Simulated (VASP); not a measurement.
# Li3Ta2O (R-3m) in VASP: a series of runs

The runs below take Li3Ta2O through single point, relaxation of cell and atoms, with PBE.

All numbers are computed with VASP 6.6.1; they aren't measurements. Logs are shortened: lines on timing, memory, paths and dates and some standing lists are left out, and cuts for length are marked.

## (1) The cell of the first run

It takes space group R-3m (No. 166, trigonal). The conventional cell has a = 5.096 Å, b = 5.096 Å, c = 9.987 Å, α = 90.00°, β = 90.00°, γ = 120.00°. Li (site symmetry 2/m) has 2 Ta at 2.12 Å and 2 O at 2.22 Å and 4 Li at 2.55 Å within 2.8 Å. Within 2.8 Å of Ta (site symmetry 3m) lie 3 Li at 2.12 Å. Within 3.0 Å of O (site symmetry -3m) lie 6 Li at 2.22 Å and 6 Ta at 2.95 Å.

The cell was generated, and may not be a known phase.

## (2) Single point, PBE

INCAR

```
SYSTEM = Li3Ta2O
ALGO = Normal
EDIFF = 1E-7
ENCUT = 520
GGA = PE
ISIF = 2
ISMEAR = 0
LASPH = .TRUE.
LCHARG = .FALSE.
LREAL = .FALSE.
LWAVE = .FALSE.
NBANDS = 28
NELM = 80
PREC = Accurate
SIGMA = 0.1
```

KPOINTS

```
k-points
0
G
  6 6 6
  0 0 0
```

POSCAR

```
Li3Ta2O
1.0
    2.5478056900      1.4709763000      3.3288596400
   -2.5478056900      1.4709763000      3.3288596400
    0.0000000000     -2.9419526000      3.3288596400
Li Ta O
3 2 1
Direct
    0.5000000000      0.5000000000      0.0000000000
    0.0000000000      0.5000000000      0.5000000000
    0.5000000000      0.0000000000      0.5000000000
    0.1807189400      0.1807189400      0.1807189400
    0.8192810600      0.8192810600      0.8192810600
    0.5000000000      0.5000000000      0.5000000000
```

Potentials or basis: VASP PAW PBE potentials, release 64 (Li_sv, Ta_pv, O).

Launch:

```bash
cat potpaw_PBE.64/Li_sv/POTCAR potpaw_PBE.64/Ta_pv/POTCAR potpaw_PBE.64/O/POTCAR > POTCAR
mpirun -np 1 vasp_std > vasp.out
```

OUTCAR:

```text
SYSTEM = Li3Ta2O
   EDIFF = 1E-7
   ENCUT = 520
   GGA = PE
   ISIF = 2
   ISMEAR = 0
   LASPH = .TRUE.
   LREAL = .FALSE.
   NELM = 80
   PREC = Accurate

 ion  position               nearest neighbor table
   1  0.500  0.500  0.000-   4 2.12   5 2.12   6 2.22   6 2.22   3 2.55   2 2.55   3 2.55   2 2.55

   2  0.000  0.500  0.500-   4 2.12   5 2.12   6 2.22   6 2.22   1 2.55   1 2.55   3 2.55   3 2.55

   3  0.500  0.000  0.500-   4 2.12   5 2.12   6 2.22   6 2.22   1 2.55   1 2.55   2 2.55   2 2.55

   4  0.181  0.181  0.181-   1 2.12   2 2.12   3 2.12   5 2.96   5 2.96   5 2.96
   5  0.819  0.819  0.819-   1 2.12   2 2.12   3 2.12   4 2.96   4 2.96   4 2.96
   6  0.500  0.500  0.500-   1 2.22   1 2.22   3 2.22   2 2.22   3 2.22   2 2.22

  LATTYP: Found a trigonal (rhomboedric) cell.
 ALAT       =     4.4425658816
 COS(alpha) =     0.3421985172

  Lattice vectors:

 A1 = (   2.5478056900,   1.4709763000,   3.3288596400)
 A2 = (  -2.5478056900,   1.4709763000,   3.3288596400)
 A3 = (   0.0000000000,  -2.9419526000,   3.3288596400)

Analysis of symmetry for initial positions (statically):
=====================================================================
 Subroutine PRICEL returns:
 Original cell was already a primitive cell.

 Routine SETGRP: Setting up the symmetry group for a
 trigonal (rhombohedral) supercell.

 Subroutine GETGRP returns: Found 12 space group operations
 (whereof 12 operations were pure point group operations)
 out of a pool of 12 trial point group operations.

The static configuration has the point symmetry D_3d.

Analysis of symmetry for dynamics (positions and initial velocities):
=====================================================================
 Subroutine PRICEL returns:
 Original cell was already a primitive cell.

 Routine SETGRP: Setting up the symmetry group for a
 trigonal (rhombohedral) supercell.

 Subroutine GETGRP returns: Found 12 space group operations
 (whereof 12 operations were pure point group operations)
 out of a pool of 12 trial point group operations.

The dynamic configuration has the point symmetry D_3d.

 Subroutine INISYM returns: Found 12 space group operations
 (whereof 12 operations are pure point group operations),
 and found     1 'primitive' translations

----------------------------------------------------------------------------------------

                                     Primitive cell

  volume of cell :      74.8546

  direct lattice vectors                    reciprocal lattice vectors
     2.547805690  1.470976300  3.328859640     0.196247305  0.113303434  0.100134391
    -2.547805690  1.470976300  3.328859640    -0.196247305  0.113303434  0.100134391
     0.000000000 -2.941952600  3.328859640     0.000000000 -0.226606869  0.100134391

  length of vectors
     4.442565882  4.442565882  4.442565881     0.247744968  0.247744968  0.247744968

  position of ions in fractional coordinates (direct lattice)
     0.500000000  0.500000000  0.000000000
     0.000000000  0.500000000  0.500000000
     0.500000000  0.000000000  0.500000000
     0.180718940  0.180718940  0.180718940
     0.819281060  0.819281060  0.819281060
     0.500000000  0.500000000  0.500000000

  ion indices of the primitive-cell ions
   primitive index   ion index
                 1           1
                 2           2
                 3           3
                 4           4
                 5           5
                 6           6

----------------------------------------------------------------------------------------

 KPOINTS: k-points

Automatic generation of k-mesh.
 Grid dimensions read from file:
 generate k-points for:    6    6    6

 Generating k-lattice:

  Cartesian coordinates                     Fractional coordinates (reciprocal lattice)
     0.032707884  0.018883906  0.016689065     0.166666667 -0.000000000  0.000000000
    -0.032707884  0.018883906  0.016689065    -0.000000000  0.166666667  0.000000000
     0.000000000 -0.037767811  0.016689065     0.000000000  0.000000000  0.166666667

  Length of vectors
     0.041290828  0.041290828  0.041290828

  Shift w.r.t. Gamma in fractional coordinates (k-lattice)
     0.000000000  0.000000000  0.000000000

 Subroutine IBZKPT returns following result:
 ===========================================

 Found     32 irreducible k-points:

 Following reciprocal coordinates:
            Coordinates               Weight
  0.000000  0.000000  0.000000      1.000000
  0.166667 -0.000000  0.000000      6.000000
  0.333333  0.000000  0.000000      6.000000
  0.500000 -0.000000  0.000000      3.000000
  0.166667  0.166667  0.000000      6.000000
  0.333333  0.166667  0.000000     12.000000
[... 16 lines left out ...]
  0.500000  0.500000  0.166667      6.000000
 -0.333333  0.500000  0.166667     12.000000
 [... further k-points ...]
   k-points           NKPTS =     32   k-points in BZ     NKDIM =     32   number of bands    NBANDS=     28
   number of dos      NEDOS =    301   number of ions     NIONS =      6
   total plane-waves  NPLWV =  46656
   dimension x,y,z NGX =    36 NGY =   36 NGZ =   36
   dimension x,y,z NGXF=    72 NGYF=   72 NGZF=   72
   ions per type =               3   2   1
   NGX,Y,Z   is equivalent  to a cutoff of  13.47, 13.47, 13.47 a.u.
   NGXF,Y,Z  is equivalent  to a cutoff of  26.94, 26.94, 26.94 a.u.
 SYSTEM =  Li3Ta2O
   PREC   = accura    normal or accurate (medium, high low for compatibility)
   ISTART =      0    job   : 0-new  1-cont  2-samecut
   ICHARG =      2    charge: 1-file 2-atom 10-const
   ISPIN  =      1    spin polarized calculation?
   LNONCOLLINEAR =      F non collinear calculations
   LSORBIT =      F    spin-orbit coupling
   LASPH  =      T    aspherical Exc in radial PAW
   ENCUT  =  520.0 eV  38.22 Ry    6.18 a.u.   8.26  8.26  8.26*2*pi/ulx,y,z
   NELM   =     80;   NELMIN=  2; NELMDL= -5     # of ELM steps
   EDIFF  = 0.1E-06   stopping-criterion for ELM
   LREAL  =      F    real-space projection
   EDIFFG = 0.1E-05   stopping-criterion for IOM
   NSW    =      0    number of steps for IOM
   IBRION =     -1    ionic relax: 0-MD 1-quasi-New 2-CG
   NFREE  =      0    steps in history (QN), initial steepest desc. (CG)
   ISIF   =      2    stress and relaxation
   ISYM   =      2    0-nonsym 1-usesym 2-fastsym
   POTIM  = 0.5000    time-step for ionic-motion
   TEBEG  =    0.0;   TEEND  =   0.0 temperature during run
   PSTRESS=    0.0 pullay stress
   NELECT =      37.0000    total number of electrons
   NUPDOWN=      -1.0000    fix difference up-down
   EMIN   =  10.00;   EMAX   =-10.00  energy-range for DOS
   EFERMI =   0.00;   METHOD = LEGACY
   ISMEAR =     0;   SIGMA  =   0.10  broadening in eV -4-tet -1-fermi 0-gaus
   EFERMI_NEDOS =   21; number of points for ismear=-14 and -15
   IALGO  =     38    algorithm
   IMIX   =      4    mixing-type and parameters
     AMIX     =   0.40;   BMIX     =  1.00
     AMIX_MAG =   1.60;   BMIX_MAG =  1.00
  volume/ion in A,a.u.               =      12.48        84.19
  Fermi-wavevector in a.u.,A,eV,Ry     =   1.294402  2.446065 22.796241  1.675476
  Thomas-Fermi vector in A             =   2.425987
   LORBIT       =      0    0 simple, 1 ext, 2 COOP (PROOUT), +10 PAW based schemes
   GGA     = PE    functional components
   LHFCALC =     F    Hartree Fock is set to
   AEXX    =    0.0000 exact exchange contribution
   IVDW    =     0    specifies the selected vdW correction
   LEPSILON=     F    determine dielectric tensor
   LRPA    =     F    only Hartree local field effects (RPA)
 non-spin polarized calculation
 Gauss-broadening in eV      SIGMA  =   0.10
  energy-cutoff  :      520.00
  volume of cell :       74.85
 maximum number of plane-waves:      2053
 NGX is ok and might be reduce to    36

 number of electron      36.9999988 magnetization

 Free energy of the ion-electron system (eV)
  ---------------------------------------------------
  ext. energy  EPLUGINS =         0.00000000
  ---------------------------------------------------
  free energy    TOTEN  =       -26.46174309 eV

  energy without entropy =      -26.42894542  energy(sigma->0) =      -26.44534425

 E-fermi :   4.3382     XC(G=0): -10.9615

 val. band max:        4.3312636870   @ k =   0.3333   0.3333   0.1667
 cond. band min:       4.3450178296   @ k =  -0.3333   0.5000   0.3333
 fundamental gap:      0.0137541426
 Fermi energy:         4.3381581113

 k-point     1 :       0.0000    0.0000    0.0000
  band No.  band energies     occupation
      1     -42.1083      2.00000
      2     -42.0303      2.00000
      3     -42.0303      2.00000
      4     -30.2358      2.00000
      5     -30.1228      2.00000
      6     -30.0561      2.00000
[... 20 lines left out ...]
     27      11.5893      0.00000
     28      11.8470      0.00000

 k-point     2 :       0.1667   -0.0000    0.0000
  band No.  band energies     occupation
      1     -42.1040      2.00000
      2     -42.0349      2.00000
      3     -42.0301      2.00000
      4     -30.2321      2.00000
      5     -30.1320      2.00000
      6     -30.0733      2.00000
[... 20 lines left out ...]
     27      11.1604      0.00000
     28      12.0179      0.00000

 k-point     3 :       0.3333    0.0000    0.0000
  band No.  band energies     occupation
      1     -42.0928      2.00000
      2     -42.0469      2.00000
      3     -42.0297      2.00000
      4     -30.2181      2.00000
      5     -30.1563      2.00000
      6     -30.1037      2.00000
[... 616 lines left out ...]
      3     -42.0316      2.00000
      4     -30.2176      2.00000
      5     -30.1440      2.00000
      6     -30.0918      2.00000
[... 20 lines left out ...]
     27       8.5070      0.00000
     28      11.9640      0.00000

 k-point    24 :      -0.3333    0.5000    0.1667
  band No.  band energies     occupation
      1     -42.0821      2.00000
      2     -42.0577      2.00000
      3     -42.0313      2.00000
      4     -30.2085      2.00000
      5     -30.1588      2.00000
      6     -30.1051      2.00000
[... 20 lines left out ...]
     27       8.5444      0.00000
     28      11.8326      0.00000

 [... further k-points ...]

------------------------ aborting loop because EDIFF is reached ----------------------------------------

  FORCE on cell =-STRESS in cart. coord.  units (eV):
  Direction    XX          YY          ZZ          XY          YZ          ZX
  --------------------------------------------------------------------------------------
  -------------------------------------------------------------------------------------
  Total        2.9552164      2.9552164     12.1389817      0.0000000      0.0000000      0.0000000
  in kB       63.2530038     63.2530037    259.8209263      0.0000000      0.0000000      0.0000000
  external PRESSURE =     128.7756446 kB  Pullay stress =       0.0000000 kB

 VOLUME and BASIS-vectors are now :
 -----------------------------------------------------------------------------
  energy-cutoff  :      520.00
  volume of cell :       74.85
      direct lattice vectors                 reciprocal lattice vectors
     2.547805690  1.470976300  3.328859640     0.196247305  0.113303434  0.100134391
    -2.547805690  1.470976300  3.328859640    -0.196247305  0.113303434  0.100134391
     0.000000000 -2.941952600  3.328859640     0.000000000 -0.226606869  0.100134391

 POSITION                                       TOTAL-FORCE (eV/Angst)
 -----------------------------------------------------------------------------------
      0.00000      1.47098      3.32886         0.000000      0.000000      0.000000
     -1.27390     -0.73549      3.32886        -0.000000      0.000000      0.000000
      1.27390     -0.73549      3.32886         0.000000      0.000000      0.000000
      0.00000      0.00000      1.80476        -0.000000     -0.000000     -8.927479
      0.00000      0.00000      8.18181        -0.000000      0.000000      8.927479
      0.00000      0.00000      4.99329        -0.000000     -0.000000      0.000000
 -----------------------------------------------------------------------------------
    total drift:                               -0.000000     -0.000000      0.000000

  FREE ENERGIE OF THE ION-ELECTRON SYSTEM (eV)
  ---------------------------------------------------
  free  energy   TOTEN  =       -26.4617430889 eV

  energy  without entropy=      -26.4289454179  energy(sigma->0) =      -26.44534425
```

Wall time 37 s (1 thread of Intel Xeon 6975P-C (Granite Rapids), shared host); peak memory 0.23 GiB.

Results:

* Free energy: -26.4617 eV
* Largest force: 8.927 eV/Å
* Band gap on the k mesh: zero (an odd number of electrons rules out a gap without spin polarisation)

Forces in eV/Å, atoms in the order of the input:
```
Li   0.000  0.000  0.000
Li   0.000  0.000  0.000
Li   0.000  0.000  0.000
Ta   0.000  0.000 -8.927
Ta   0.000  0.000  8.927
O    0.000  0.000  0.000
```

Caveat: the cutoff is under 1.25 times the usual one of these potentials, so pressure, stress and relaxed cells hold a basis-set (Pulay) error; spin-orbit coupling is left out, which moves the levels of the heavy elements; forces of over 1 eV/Å act on the atoms, so gaps and moduli don't describe the material at rest.

## (3) Single point, PBE

This run uses another cell than the first one, of 12.79 Å³/atom.

INCAR

```
SYSTEM = Li3Ta2O
  ALGO = Normal
  EDIFF = 1E-6
  ENCUT = 520
  GGA = PE
  ISIF = 2
  ISMEAR = 0
  LASPH = .True.
  LCHARG = .False.
  LREAL = .False.
  LWAVE = .False.
  NBANDS = 28
  NELM = 100
  PREC = Accurate
  SIGMA = 0.1
```

KPOINTS

```
k-points
0
Gamma
  6 6 6
  0 0 0
```

POSCAR

```
Li3Ta2O
1.0
    2.4621419900      1.4215183407      3.6540359472
   -2.4621419900      1.4215183407      3.6540359472
    0.0000000000     -2.8430366815      3.6540359472
Li Ta O
3 2 1
Direct
    0.5000000000      0.5000000000      0.0000000000
    0.0000000000      0.5000000000      0.5000000000
    0.5000000000      0.0000000000      0.5000000000
    0.1197104461      0.1197104461      0.1197104461
    0.8802895539      0.8802895539      0.8802895539
    0.5000000000      0.5000000000      0.5000000000
```

Potentials or basis: VASP PAW PBE potentials, release 64 (Li_sv, Ta_pv, O).

Launch:

```bash
cat potpaw_PBE.64/Li_sv/POTCAR potpaw_PBE.64/Ta_pv/POTCAR potpaw_PBE.64/O/POTCAR > POTCAR
mpirun -np 1 vasp_std > vasp.out
```

Run time: 34 s. Hardware: 1 thread of Intel Xeon 6975P-C (Granite Rapids), shared host; peak memory 0.23 GiB.

The run converged. Its results:

| Item | Value |
| --- | --- |
| Free energy | -33.3225 eV |
| Largest force | 0.004 eV/Å |
| Band gap on the k mesh | zero (an odd number of electrons rules out a gap without spin polarisation) |

Forces on the atoms (eV/Å):
```
Li   0.000  0.000  0.000
Li   0.000  0.000  0.000
Li   0.000  0.000  0.000
Ta   0.000  0.000  0.004
Ta   0.000  0.000 -0.004
O    0.000  0.000  0.000
```

Levels at points of the mesh, in eV from the Fermi level:
```
           k point  band 15  band 16  band 17  band 18  band 19  band 20  band 21  band 22  band 23  band 24
(0.00, 0.00, 0.00)    -1.81    -1.81    -0.59    -0.59    -0.27    -0.08     2.67     2.67     3.97     3.97
(0.50, 0.00, 0.00)    -1.79    -1.68    -0.85    -0.68     0.18     0.83     1.00     2.61     2.81     3.28
(0.50, 0.50, 0.00)    -1.09    -0.88    -0.46    -0.30    -0.05     0.39     0.78     2.05     3.05     3.30
(0.50, 0.50, 0.50)    -1.21    -0.89    -0.89     0.30     0.30     0.35     1.27     1.27     1.79     3.84
```

Caveat: the cutoff is under 1.25 times the usual one of these potentials, so pressure, stress and relaxed cells hold a basis-set (Pulay) error; spin-orbit coupling is left out, which moves the levels of the heavy elements.

(Continued in part 2 of 3.)

The gap in the log of VASP goes by the Fermi energy; the results here count the filled bands.